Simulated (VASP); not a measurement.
# Sr8Cu3Br4O8 (a cell with a defect) in VASP: notebook

Sr8Cu3Br4O8 (a cell with a defect) is run at these levels: PBEsol; tasks: single point.

All numbers are computed with VASP 6.6.1; they aren't measurements. Logs are shortened: lines on timing, memory, paths and dates and some standing lists are left out, and cuts for length are marked.

## 1. The cell of the first run

The cell holds a defect, 23 atoms: a = 10.537 Å, b = 10.537 Å, c = 10.537 Å, α = 45.18°, β = 45.18°, γ = 45.18°.

## 2. Single point, PBEsol

The input, INCAR:

```
SYSTEM = Sr8Cu3Br4O8
PREC = Accurate
ENCUT = 520
EDIFF = 1E-6
ISMEAR = -1
SIGMA = 0.05
LREAL = .False.
LASPH = .True.
NELM = 120
ALGO = Normal
ISIF = 2
LWAVE = .False.
LCHARG = .False.
GGA = PS
NELECT = 190.0
NBANDS = 112
GGA_COMPAT = .False.
```

The input, KPOINTS:

```
Automatic mesh
0
Gamma
  1 1 1
  0 0 0
```

The input, POSCAR:

```
Sr8Cu3Br4O8
1.0
   -4.0475750000     -2.3368680000      9.4433690000
    4.0475750000     -2.3368680000      9.4433690000
    0.0000000000      4.6737370000      9.4433690000
Sr Cu Br O
8 3 4 8
Direct
    0.2587265371      0.2174425584      0.2718690252
    0.7580773060      0.7708997985      0.7244347870
    0.7664913811      0.7356581044      0.2419102881
    0.2509228041      0.2370132409      0.7597436761
    0.7421743266      0.2580572936      0.7375274359
    0.2357412415      0.7379925895      0.2658873253
    0.2341840102      0.8087996752      0.7319443090
    0.7512356187      0.2606949863      0.2489117914
    0.4690200714      0.5211006381      0.5157931227
   -0.0069192220      0.5058569465     -0.0162286405
    0.5169910639     -0.0004792733     -0.0130474019
   -0.0328284054     -0.0222047604      0.0376347141
    0.5444052899      0.4828869734     -0.0155664692
    0.5077266241     -0.0080636948      0.5193801685
    0.0011209462      0.4930451231      0.5047782693
    0.4554372056      0.4382664305      0.4274668063
    0.5351148568      0.5863801206      0.5676797229
    0.9373819886      0.9199147397      0.4040572439
    0.0395994835      0.0739163275      0.5817339457
    0.9561390469      0.4594712891      0.8893085971
    0.0417727778      0.5831092571      0.0435340780
    0.4592030131      0.9256304419      0.9276886967
    0.5697806193      0.0341512609      0.0785258317
```

Potentials or basis: VASP PAW PBE potentials, release 64 (Sr_sv, Cu, Br, O).

Launch:

```console
cat potpaw_PBE.64/Sr_sv/POTCAR potpaw_PBE.64/Cu/POTCAR potpaw_PBE.64/Br/POTCAR potpaw_PBE.64/O/POTCAR > POTCAR
mpirun -np 1 vasp_gam > vasp.out
```

OUTCAR:

```text
SYSTEM = Sr8Cu3Br4O8
   PREC = Accurate
   ENCUT = 520
   EDIFF = 1E-6
   ISMEAR = -1
   LREAL = .False.
   LASPH = .True.
   NELM = 120
   ISIF = 2
   GGA = PS
   NELECT = 190.0

 ion  position               nearest neighbor table
   1  0.259  0.217  0.272-  19 2.37  23 2.42  21 2.85  11 3.33  15 3.37  14 3.38   7 3.53  13 3.62
                            10 3.64   5 3.99   3 4.01   3 4.09   5 4.13   7 4.59
   2  0.758  0.771  0.724-  18 2.27  22 2.31  20 2.36  14 3.05  10 3.23  11 3.28  13 3.32  15 3.33
                             6 3.80   8 3.91   4 3.95   4 4.16   8 4.19   6 4.31   5 5.11
   3  0.766  0.736  0.242-  21 2.23  23 2.31  17 2.49  12 3.01  10 3.31  11 3.31  15 3.33   9 3.36
                            14 3.58   5 3.94   7 3.99   1 4.01   1 4.09   5 4.16   7 4.17   8 5.07
   4  0.251  0.237  0.760-  20 2.30  22 2.42  16 2.60  14 3.18  10 3.24  11 3.31  15 3.34   9 3.37
                            12 3.59   2 3.95   8 4.01   6 4.03   6 4.07   8 4.10   2 4.16   7 4.85
   5  0.742  0.258  0.738-  19 2.22  17 2.46  23 2.58  11 3.19   9 3.24  13 3.29  15 3.33  12 3.45
                             7 3.83   3 3.94   1 3.99   1 4.13   3 4.16   7 4.30   8 5.06   2 5.11
   6  0.236  0.738  0.266-  18 2.16  16 2.43  22 2.64  15 3.19   9 3.30  12 3.34  13 3.45  11 3.58
                             2 3.80   8 4.03   4 4.03   4 4.07   8 4.09   2 4.31
   7  0.234  0.809  0.732-  19 2.19  17 2.46  21 2.64  14 3.11  12 3.12   9 3.42   1 3.53  13 3.62
                            10 3.70   5 3.83   3 3.99   3 4.17   5 4.30   1 4.59   4 4.85
   8  0.751  0.261  0.249-  16 2.29  18 2.39  20 2.66  10 3.17  13 3.19  14 3.36  12 3.42   9 3.44
                             2 3.91   4 4.01   6 4.03   6 4.09   4 4.10   2 4.19   5 5.06   3 5.07
   9  0.469  0.521  0.516-  17 1.73  16 1.78   5 3.24   6 3.30   3 3.36   4 3.37   7 3.42   8 3.44

  10  0.993  0.506  0.984-  20 1.70  21 1.76   8 3.17   2 3.23   4 3.24   3 3.31   1 3.64   7 3.70

  11  0.517  1.000  0.987-  23 1.71  22 1.80   5 3.19   2 3.28   4 3.31   3 3.31   1 3.33   6 3.58

  12  0.967  0.978  0.038-   3 3.01   7 3.12   6 3.34   8 3.42   5 3.45   4 3.59
  13  0.544  0.483  0.984-   8 3.19   5 3.29   2 3.32   6 3.45   7 3.62   1 3.62
  14  0.508  0.992  0.519-   2 3.05   7 3.11   4 3.18   8 3.36   1 3.38   3 3.58
  15  0.001  0.493  0.505-   6 3.19   3 3.33   2 3.33   5 3.33   4 3.34   1 3.37
  16  0.455  0.438  0.427-   9 1.78   8 2.29   6 2.43   4 2.60
  17  0.535  0.586  0.568-   9 1.73   7 2.46   5 2.46   3 2.49
  18  0.937  0.920  0.404-   6 2.16   2 2.27   8 2.39
  19  0.040  0.074  0.582-   7 2.19   5 2.22   1 2.37
  20  0.956  0.459  0.889-  10 1.70   4 2.30   2 2.36   8 2.66
  21  0.042  0.583  0.044-  10 1.76   3 2.23   7 2.64   1 2.85
  22  0.459  0.926  0.928-  11 1.80   2 2.31   4 2.42   6 2.64
  23  0.570  0.034  0.079-  11 1.71   3 2.31   1 2.42   5 2.58

  LATTYP: Found a trigonal (rhomboedric) cell.
 ALAT       =    10.5366519113
 COS(alpha) =     0.7048691971

  Lattice vectors:

 A1 = (  -4.0475750000,  -2.3368680000,   9.4433690000)
 A2 = (   4.0475750000,  -2.3368680000,   9.4433690000)
 A3 = (   0.0000000000,   4.6737370000,   9.4433690000)

Analysis of symmetry for initial positions (statically):
=====================================================================
 Subroutine PRICEL returns:
 Original cell was already a primitive cell.

 Routine SETGRP: Setting up the symmetry group for a
 trigonal (rhombohedral) supercell.

 Subroutine GETGRP returns: Found  1 space group operations
 (whereof  1 operations were pure point group operations)
 out of a pool of 12 trial point group operations.

The static configuration has the point symmetry C_1 .

Analysis of symmetry for dynamics (positions and initial velocities):
=====================================================================
 Subroutine PRICEL returns:
 Original cell was already a primitive cell.

 Routine SETGRP: Setting up the symmetry group for a
 trigonal (rhombohedral) supercell.

 Subroutine GETGRP returns: Found  1 space group operations
 (whereof  1 operations were pure point group operations)
 out of a pool of 12 trial point group operations.

The dynamic configuration has the point symmetry C_1 .

 Subroutine INISYM returns: Found  1 space group operations
 (whereof  1 operations are pure point group operations),
 and found     1 'primitive' translations

----------------------------------------------------------------------------------------

                                     Primitive cell

  volume of cell :     535.9291

  direct lattice vectors                    reciprocal lattice vectors
    -4.047575000 -2.336868000  9.443369000    -0.123530756 -0.071320521  0.035298140
     4.047575000 -2.336868000  9.443369000     0.123530756 -0.071320521  0.035298140
     0.000000000  4.673737000  9.443369000     0.000000000  0.142641042  0.035298132

  length of vectors
    10.536651911 10.536651911 10.536652012     0.146943605  0.146943605  0.146943611

  position of ions in fractional coordinates (direct lattice)
     0.258726537  0.217442558  0.271869025
     0.758077306  0.770899798  0.724434787
     0.766491381  0.735658104  0.241910288
     0.250922804  0.237013241  0.759743676
     0.742174327  0.258057294  0.737527436
     0.235741242  0.737992590  0.265887325
[... 15 lines left out ...]
     0.459203013  0.925630442  0.927688697
     0.569780619  0.034151261  0.078525832

  ion indices of the primitive-cell ions
   primitive index   ion index
                 1           1
                 2           2
                 3           3
                 4           4
                 5           5
                 6           6
[... 15 lines left out ...]
                22          22
                23          23

----------------------------------------------------------------------------------------

 KPOINTS: Automatic mesh

Automatic generation of k-mesh.
 Grid dimensions read from file:
 generate k-points for:    1    1    1

 Generating k-lattice:

  Cartesian coordinates                     Fractional coordinates (reciprocal lattice)
    -0.123530756 -0.071320521  0.035298140     1.000000000  0.000000000  0.000000000
     0.123530756 -0.071320521  0.035298140     0.000000000  1.000000000  0.000000000
     0.000000000  0.142641042  0.035298132     0.000000000  0.000000000  1.000000000

  Length of vectors
     0.146943605  0.146943605  0.146943611

  Shift w.r.t. Gamma in fractional coordinates (k-lattice)
     0.000000000  0.000000000  0.000000000

 Subroutine IBZKPT returns following result:
 ===========================================

 Found      1 irreducible k-points:

 Following reciprocal coordinates:
            Coordinates               Weight
  0.000000  0.000000  0.000000      1.000000
   k-points           NKPTS =      1   k-points in BZ     NKDIM =      1   number of bands    NBANDS=    112
   number of dos      NEDOS =    301   number of ions     NIONS =     23
   total plane-waves  NPLWV = 512000
   dimension x,y,z NGX =    80 NGY =   80 NGZ =   80
   dimension x,y,z NGXF=   160 NGYF=  160 NGZF=  160
   ions per type =               8   3   4   8
   NGX,Y,Z   is equivalent  to a cutoff of  12.62, 12.62, 12.62 a.u.
   NGXF,Y,Z  is equivalent  to a cutoff of  25.24, 25.24, 25.24 a.u.
 SYSTEM =  Sr8Cu3Br4O8
   PREC   = accura    normal or accurate (medium, high low for compatibility)
   ISTART =      0    job   : 0-new  1-cont  2-samecut
   ICHARG =      2    charge: 1-file 2-atom 10-const
   ISPIN  =      1    spin polarized calculation?
   LNONCOLLINEAR =      F non collinear calculations
   LSORBIT =      F    spin-orbit coupling
   LASPH  =      T    aspherical Exc in radial PAW
   ENCUT  =  520.0 eV  38.22 Ry    6.18 a.u.  19.59 19.59 19.59*2*pi/ulx,y,z
   NELM   =    120;   NELMIN=  2; NELMDL= -5     # of ELM steps
   EDIFF  = 0.1E-05   stopping-criterion for ELM
   LREAL  =      F    real-space projection
   EDIFFG = 0.1E-04   stopping-criterion for IOM
   NSW    =      0    number of steps for IOM
   IBRION =     -1    ionic relax: 0-MD 1-quasi-New 2-CG
   NFREE  =      0    steps in history (QN), initial steepest desc. (CG)
   ISIF   =      2    stress and relaxation
   ISYM   =      2    0-nonsym 1-usesym 2-fastsym
   POTIM  = 0.5000    time-step for ionic-motion
   TEBEG  =    0.0;   TEEND  =   0.0 temperature during run
   PSTRESS=    0.0 pullay stress
   NELECT =     190.0000    total number of electrons
   NUPDOWN=      -1.0000    fix difference up-down
   EMIN   =  10.00;   EMAX   =-10.00  energy-range for DOS
   EFERMI =   0.00;   METHOD = LEGACY
   ISMEAR =    -1;   SIGMA  =   0.05  broadening in eV -4-tet -1-fermi 0-gaus
   EFERMI_NEDOS =   21; number of points for ismear=-14 and -15
   IALGO  =     38    algorithm
   IMIX   =      4    mixing-type and parameters
     AMIX     =   0.40;   BMIX     =  1.00
     AMIX_MAG =   1.60;   BMIX_MAG =  1.00
  volume/ion in A,a.u.               =      23.30       157.24
  Fermi-wavevector in a.u.,A,eV,Ry     =   1.158662  2.189554 18.265802  1.342499
  Thomas-Fermi vector in A             =   2.295262
   LORBIT       =      0    0 simple, 1 ext, 2 COOP (PROOUT), +10 PAW based schemes
   GGA     = PS    functional components
   LHFCALC =     F    Hartree Fock is set to
   AEXX    =    0.0000 exact exchange contribution
   IVDW    =     0    specifies the selected vdW correction
   LEPSILON=     F    determine dielectric tensor
   LRPA    =     F    only Hartree local field effects (RPA)
 non-spin polarized calculation
  energy-cutoff  :      520.00
  volume of cell :      535.93
 maximum number of plane-waves:      7176
 NGX is ok and might be reduce to    80
   NGX = 39   NGY = 39   NGZ = 39

 number of electron     190.0000004 magnetization

 Free energy of the ion-electron system (eV)
  ---------------------------------------------------
  ext. energy  EPLUGINS =         0.00000000
  ---------------------------------------------------
  free energy    TOTEN  =      -120.15767210 eV

  energy without entropy =     -120.15767210  energy(sigma->0) =     -120.15767210

 E-fermi :   2.5704     XC(G=0):  -8.8726

 val. band max:        1.5082422406   @ k =   0.0000   0.0000   0.0000
 cond. band min:       3.6081244304   @ k =   0.0000   0.0000   0.0000
 fundamental gap:      2.0998821898
 Fermi energy:         2.5704484789

 k-point     1 :       0.0000    0.0000    0.0000
  band No.  band energies     occupation
      1     -32.8823      2.00000
      2     -32.4298      2.00000
      3     -32.1763      2.00000
      4     -32.1143      2.00000
      5     -31.9694      2.00000
      6     -31.9046      2.00000
[... 99 lines left out ...]
    106       5.9373      0.00000
    107       6.0358      0.00000
 [bands above 107 left out]

------------------------ aborting loop because EDIFF is reached ----------------------------------------

  FORCE on cell =-STRESS in cart. coord.  units (eV):
  Direction    XX          YY          ZZ          XY          YZ          ZX
  --------------------------------------------------------------------------------------
  -------------------------------------------------------------------------------------
  Total       15.3552783      7.3590306     14.9152170      2.4531783      4.3368719      1.5934192
  in kB       45.9050978     22.0000582     44.5895202      7.3338553     12.9652177      4.7635778
  external PRESSURE =      37.4982254 kB  Pullay stress =       0.0000000 kB

 VOLUME and BASIS-vectors are now :
 -----------------------------------------------------------------------------
  energy-cutoff  :      520.00
  volume of cell :      535.93
      direct lattice vectors                 reciprocal lattice vectors
    -4.047575000 -2.336868000  9.443369000    -0.123530756 -0.071320521  0.035298140
     4.047575000 -2.336868000  9.443369000     0.123530756 -0.071320521  0.035298140
     0.000000000  4.673737000  9.443369000     0.000000000  0.142641042  0.035298132

 POSITION                                       TOTAL-FORCE (eV/Angst)
 -----------------------------------------------------------------------------------
     -0.16710      0.15790      7.06400         0.918161     -0.407328      0.156324
      0.05190     -0.18720     21.27980        -0.527796      0.035832     -0.661079
     -0.12480     -2.37970     16.46980         0.411215      0.835522      0.725752
     -0.05630      2.41060     11.78230        -0.338616     -0.680197     -0.466707
     -1.95950      1.10960     16.41030         0.454247      0.671699      0.645383
      2.03290     -1.03280     11.70620        -0.765710     -1.058119     -0.504046
[... 15 lines left out ...]
      1.88790      1.09960     21.83800         1.036421      0.411318      0.438110
     -2.16800     -1.04430      6.44470         0.683299     -0.244345      1.585300
 -----------------------------------------------------------------------------------
    total drift:                                0.000304      0.000122     -0.000733

  FREE ENERGIE OF THE ION-ELECTRON SYSTEM (eV)
  ---------------------------------------------------
  free  energy   TOTEN  =      -120.1576721037 eV

  energy  without entropy=     -120.1576720995  energy(sigma->0) =     -120.15767210
```

It took 6.8 min on 1 thread of Intel Xeon 8481C, shared host; peak memory 0.92 GiB.

What came out:

| Quantity | Value |
| --- | --- |
| Free energy | -120.1577 eV |
| Largest force | 2.112 eV/Å |

Forces in eV/Å, atoms in the order of the input:
```
Sr   0.918 -0.407  0.156
Sr  -0.528  0.036 -0.661
Sr   0.411  0.836  0.726
Sr  -0.339 -0.680 -0.467
Sr   0.454  0.672  0.645
Sr  -0.766 -1.058 -0.504
Sr  -1.298  1.485  0.085
Sr  -0.929 -0.352 -0.608
Cu  -0.378 -0.235 -0.744
Cu  -0.051 -0.174  1.837
Cu  -0.024  0.305 -2.090
Br  -0.038 -0.544  0.160
Br   0.237  0.213 -0.119
Br   0.517 -0.146 -0.386
Br  -0.318 -0.092 -0.307
O    0.527  0.981 -0.285
O    0.086 -0.094  1.074
O    1.300 -0.135  0.818
O   -0.010 -1.375 -0.230
O   -0.316  0.732 -1.725
O   -1.176 -0.134  0.603
O    1.036  0.411  0.438
O    0.683 -0.244  1.585
```

Caveat: the k points lie up to 0.92 Å⁻¹ apart, too coarse for converged energies, forces and pressures; the cell carries a net charge on a neutralising background, which shifts energy and pressure; the cell is charged against a uniform background, so pressure and absolute levels hang on convention; the atoms stand as in a frame of molecular dynamics; the PAW data sets were made with another functional, which shifts forces and pressure a little.

## 3. Single point, PBEsol

The input, INCAR:

```
SYSTEM = Sr8Cu3Br4O8
PREC = Accurate ; ENCUT = 520
EDIFF = 1E-6 ; ISMEAR = -1
SIGMA = 0.05 ; LREAL = .False.
LASPH = .True. ; NELM = 120
ALGO = Normal ; ISIF = 2
LWAVE = .False. ; LCHARG = .False.
GGA = PS ; NELECT = 190.0
NBANDS = 112 ; GGA_COMPAT = .False.
```

KPOINTS is that of step 2.

The input, POSCAR:

```
Sr8Cu3Br4O8
1.0
   -4.0475750000     -2.3368680000      9.4433690000
    4.0475750000     -2.3368680000      9.4433690000
    0.0000000000      4.6737370000      9.4433690000
Sr Cu Br O
8 3 4 8
Direct
    0.2660294205      0.2395691326      0.2618711921
    0.7526114019      0.7473984040      0.7633773392
    0.7676328774      0.7641987223      0.2572862458
    0.2409746906      0.2597513655      0.7268125479
    0.7503900133      0.2440374442      0.7504371136
    0.2502528891      0.7595207841      0.2358728752
    0.2520232495      0.7478262920      0.7531053626
    0.7486664448      0.2224501301      0.2528322086
    0.5081481205      0.4952020973      0.4890726664
    0.0131097160      0.4745465022      0.0240467556
    0.4875374330      0.0105357715     -0.0026250229
    0.0076006446      0.0318373789     -0.0297275060
    0.4839335525      0.4878618306     -0.0076903058
    0.5036413856     -0.0151877899      0.5041900255
   -0.0409980408      0.5313446582      0.5320956911
    0.4650907932      0.4401375805      0.3983106493
    0.5649057501      0.5724164201      0.5454247394
    0.9374673504      0.9322049402      0.4331817015
    0.0668772942      0.0625290116      0.5699733329
    0.9487629741      0.4208172288      0.9436620309
    0.0503273703      0.5607564544      0.0830646301
    0.4330035252      0.9466938212      0.9215046928
    0.5709118056      0.0471413998      0.0602534456
```

Potentials or basis: VASP PAW PBE potentials, release 64 (Sr_sv, Cu, Br, O).

Launch:

```console
cat potpaw_PBE.64/Sr_sv/POTCAR potpaw_PBE.64/Cu/POTCAR potpaw_PBE.64/Br/POTCAR potpaw_PBE.64/O/POTCAR > POTCAR
mpirun -np 1 vasp_gam > vasp.out
```

Wall time 4.4 min (1 thread of Intel Xeon 8481C, shared host); peak memory 0.92 GiB.

Results (log left out):

| Quantity | Value |
| --- | --- |
| Free energy | -121.0921 eV |
| Largest force | 2.163 eV/Å |

Forces on the atoms (eV/Å):
```
Sr   0.364  0.870 -0.736
Sr  -0.312 -1.050  0.170
Sr  -0.065  0.212 -0.873
Sr  -0.235 -0.002  0.599
Sr  -0.383 -0.787 -0.149
Sr   0.607  0.637 -0.005
Sr   0.599 -0.383 -0.463
Sr  -0.728 -0.412  0.407
Cu   0.070 -0.363  0.212
Cu   0.190 -0.196 -2.146
Cu  -0.115 -0.128 -1.369
Br  -0.255  0.318 -0.403
Br  -0.052  0.020  0.632
Br   0.260  0.059  0.262
Br  -0.428 -0.243 -0.303
O    0.577  0.875 -0.093
O   -0.133  0.115  0.111
O   -0.086  0.209 -0.565
O   -0.106 -0.096  0.746
O   -0.103  0.074  0.856
O   -0.198 -0.060  1.309
O    0.535  0.007  0.525
O   -0.004  0.324  1.275
```

Levels at points of the mesh, in eV from the Fermi level:
| k point | band 92 | band 93 | band 94 | band 95 | band 96 | band 97 | band 98 | band 99 |
| --- | --- | --- | --- | --- | --- | --- | --- | --- |
| (0.00, 0.00, 0.00) | -1.17 | -1.12 | -1.09 | -1.06 | 1.03 | 1.60 | 2.09 | 2.24 |

Caveat: the k points lie up to 0.92 Å⁻¹ apart, too coarse for converged energies, forces and pressures; the cell carries a net charge on a neutralising background, which shifts energy and pressure; the cell is charged against a uniform background, so pressure and absolute levels hang on convention; the PAW data sets were made with another functional, which shifts forces and pressure a little.
